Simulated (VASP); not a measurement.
# Mg16HO16 (a cell with a defect): single point with PBE

Mg16HO16 (a cell with a defect):

```
Mg O H
1.0
    -4.25438    4.25438    4.25438
     4.25438   -4.25438    4.25438
     4.25438    4.25438   -4.25438
Mg O H
16 16 1
Direct
  0.99792 0.00742 0.00602
  0.99984 0.25448 0.75152
  0.01273 0.48836 0.48697
  0.99983 0.75292 0.25309
  0.25435 0.00740 0.74957
  0.24950 0.24938 0.49956
  0.24947 0.50095 0.24796
  0.25434 0.75097 0.00600
  0.49626 0.00259 0.49955
  0.50140 0.25450 0.25310
  0.49626 0.50096 0.00118
  0.50144 0.75286 0.75146
  0.74787 0.00261 0.24797
  0.74787 0.24938 0.00119
  0.73521 0.48821 0.76444
  0.73516 0.76586 0.48679
  0.99792 0.00292 0.50074
  0.00034 0.24877 0.24736
  0.99792 0.50214 0.00151
  0.00008 0.75313 0.75173
  0.24825 0.00135 0.24843
  0.24826 0.24984 0.99994
  0.24982 0.50212 0.74955
  0.24983 0.75096 0.50072
  0.49668 0.00129 0.99988
  0.49565 0.24873 0.75204
  0.50921 0.50756 0.50616
  0.49563 0.75343 0.24730
  0.74903 0.00293 0.74955
  0.75439 0.26203 0.50609
  0.75441 0.50752 0.26069
  0.74903 0.75095 0.00153
  0.86645 0.61993 0.61840
```

```yaml
Program: VASP 6.6.1
Task: single point
Functional: PBE
Potentials_or_basis: VASP PAW PBE potentials, release 64 (Mg, O, H)
Cutoff: 520 eV
k_mesh: 1 × 1 × 1
Occupations: fermi-dirac, width 0.01 eV
Spin: no spin polarisation
```

The largest force is 0.119 eV/Å.

Forces on the atoms (eV/Å):
```
Mg   0.000  0.001  0.001
Mg   0.000  0.004  0.000
Mg  -0.007  0.002  0.003
Mg  -0.001  0.001  0.003
Mg   0.002  0.002 -0.001
Mg   0.002  0.001 -0.004
Mg   0.001 -0.003  0.000
Mg   0.002 -0.004  0.003
Mg  -0.003  0.002 -0.002
Mg  -0.005 -0.001 -0.002
Mg  -0.001 -0.001  0.003
Mg   0.008  0.000  0.000
Mg  -0.003  0.001  0.000
Mg  -0.003  0.001  0.000
Mg   0.005  0.005 -0.005
Mg   0.005 -0.007  0.007
O    0.002 -0.002 -0.003
O   -0.004  0.001  0.001
O    0.001 -0.004  0.000
O    0.069  0.068  0.069
O    0.001 -0.002  0.003
O   -0.002  0.004  0.000
O    0.000 -0.001 -0.001
O   -0.004  0.002 -0.003
O    0.006 -0.001  0.002
O    0.000 -0.001 -0.004
O    0.002 -0.005 -0.005
O    0.000 -0.002 -0.002
O   -0.005  0.003 -0.002
O    0.001 -0.001  0.001
O   -0.002 -0.003 -0.004
O   -0.006 -0.002  0.005
H   -0.064 -0.060 -0.061
```

Levels at points of the mesh, in eV from the Fermi level:
| k point | band 62 | band 63 | band 64 | band 65 | band 66 | band 67 |
| --- | --- | --- | --- | --- | --- | --- |
| (0.00, 0.00, 0.00) | -0.35 | -0.30 | -0.30 | 3.96 | 7.08 | 8.55 |

Run time: 46 s on 1 thread of Intel Xeon 8481C, with other jobs on the host, peak memory 0.41 GiB.

Caveat: the k points lie up to 1.04 Å⁻¹ apart, too coarse for converged energies, forces and pressures; the cell carries a net charge on a neutralising background, which shifts energy and pressure; the cell is charged against a uniform background, so pressure and absolute levels hang on convention.
